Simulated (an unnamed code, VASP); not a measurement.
AgCl: VASP beside the unnamed code

```
CELL_PARAMETERS angstrom
3.41093 0.00000 0.00000
0.00000 3.41093 0.00000
0.00000 0.00000 3.41093
ATOMIC_POSITIONS crystal
Ag 0.00000 0.00000 0.00000
Cl 0.50000 0.50000 0.50000
```

Change from the starting cell: volume scaled by 0.98, crystal datasets.

Alike in both runs: task electric field gradients; functional PBEsol; k mesh 9 × 9 × 9; occupations fermi-dirac, width 0.01 eV; no spin polarisation.

|  | VASP | unnamed code |
| --- | --- | --- |
| version | VASP 6.6.1 | unnamed code |
| potentials or method | VASP PAW PBE potentials, release 64 (Ag, Cl), cutoff 520 eV | all-electron PAW with datasets made for the crystal, scalar-relativistic |

|  | VASP | unnamed code | unnamed code less VASP |
| --- | --- | --- | --- |
| gap on the k mesh at the Fermi level (eV) | 0.45 | 0.45 | +0.001 |
| pressure (GPa) | -3.9 | -3.8 | +0.10 |

VASP's potentials were made for PBE, not for PBEsol. The unnamed code ran all-electron here, and VASP with PAW potentials.

Time and hardware:

- unnamed code: 3.9 s of wall time on 1 thread of an Arm Neoverse V2, started by `dft run input.yaml --threads 1 --pin off --max-ram 3072MiB --backend cpu --events-out ev --progress --plain --runs-dir out`.

Each time is that of a single run on a shared host, so it is rough. A time includes anything else that the run computed. The unnamed code was a development build.
